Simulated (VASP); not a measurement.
Wanted: the native input for a VASP 6.6.1 run.

```yaml
Task: single point
Functional: PBE
Potentials_or_basis: VASP PAW PBE potentials, release 64 (Pb_d, Te)
Cutoff: 500 eV
k_mesh: 6 × 6 × 6
Occupations: fermi-dirac, width 0.02 eV
Spin: no spin polarisation
Dipole_correction: no
Further_INCAR_settings: ALGO = Normal; EDIFF = 1e-06; NBANDS = 20
```

The structure of Te2Pb lies in POSCAR:

```
Te2Pb
1.0
    2.1681873335      1.2518035407      6.1015454468
   -2.1681873335      1.2518035407      6.1015454468
    0.0000000000     -2.5036070813      6.1015454468
Pb Te
1 2
Direct
   -0.0012524150     -0.0012524150     -0.0012524150
    0.4407994909      0.4407994909      0.4407994909
    0.2271195908      0.2271195908      0.2271195908
```

The input as run:

INCAR

```
  PREC = Accurate
  ENCUT = 500
  EDIFF = 1E-6
  ISMEAR = -1
  SIGMA = 0.02
  LREAL = False
  LASPH = True
  NELM = 120
  ALGO = Normal
  ISIF = 2
  LWAVE = False
  LCHARG = True
  GGA = PE
  LELF = True
  LVHAR = True
  NBANDS = 20
  GGA_COMPAT = False
```

KPOINTS

```
regular mesh
0
Gamma
  6 6 6
```

Potentials or basis: VASP PAW PBE potentials, release 64 (Pb_d, Te).

Command:

```bash
$ cat potpaw_PBE.64/Pb_d/POTCAR potpaw_PBE.64/Te/POTCAR > POTCAR
$ mpirun -np 1 vasp_std > vasp.out
```

It gave:

```yaml
Pressure: 1.6 GPa
Largest_force: 0.141 eV/Å
Band_gap_on_the_k_mesh: zero (bands 13 and 14 overlap by 1.36 eV)
```

Caveat: spin-orbit coupling is left out, which moves the levels of the heavy elements.

Wall time 110 s on 1 thread of Intel Xeon 8481C, with other jobs on the host, peak memory 0.34 GiB.
